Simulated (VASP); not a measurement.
A run of VASP 6.6.1 is set up as follows.

POSCAR

```
MgO
1.0
    0.0000000000      2.1021674168      2.1624996217
    2.1021674168      0.0000000000      2.1624996217
    2.1021674168      2.1021674168      0.0000000000
Mg O
1 1
Direct
    0.0000000000      0.0000000000      0.0000000000
    0.5000000000      0.5000000000      0.5000000000
```

Contents of INCAR.step1:

```
SYSTEM = MgO
PREC = Accurate
ENCUT = 920
ISMEAR = 0
SIGMA = 0.01
LREAL = .False.
LASPH = .True.
NELM = 120
NBANDS = 15
GGA = PE
ALGO = Normal
EDIFF = 1E-5
LWAVE = .True.
LCHARG = .False.
GGA_COMPAT = .False.
```

INCAR.step2

```
SYSTEM = MgO
PREC = Accurate
ENCUT = 920
EDIFF = 1E-6
ISMEAR = 0
SIGMA = 0.01
LREAL = .False.
LASPH = .True.
NELM = 120
ALGO = Normal
ISIF = 2
LWAVE = .False.
LCHARG = .False.
METAGGA = R2SCAN
LMIXTAU = .True.
NBANDS = 15
ISTART = 1
GGA_COMPAT = .False.
```

KPOINTS

```
Automatic mesh
0
Gamma
  10 10 10
  0 0 0
```

Potentials or basis: VASP PAW PBE potentials, release 64 (Mg_sv, O).

Command:

```console
$ cat potpaw_PBE.64/Mg_sv/POTCAR potpaw_PBE.64/O/POTCAR > POTCAR
$ cp INCAR.step1 INCAR
$ mpirun -np 1 vasp_std > vasp.out
$ cp INCAR.step2 INCAR
$ mpirun -np 1 vasp_std > vasp.out
```

Problem. Predict the band gap on the k mesh.

Solution. 5.37 eV.

Problem. What does it give for the pressure?

Solution. -3.6 GPa.

Stress tensor (GPa, compression positive):
```
-2.01  0.00  0.00
 0.00 -2.01  0.00
 0.00  0.00 -6.88
```

Caveat: the cell differs from its parent crystal (uniaxial z strain +2.9%); the cell stands under tension; the PAW data sets were made with another functional, which shifts forces and pressure a little.

The r2SCAN single point behind this (2 atoms in its input) took 1.9 min of wall time on one MPI rank of Intel Xeon 6975P-C (Granite Rapids). The host was shared with other jobs.
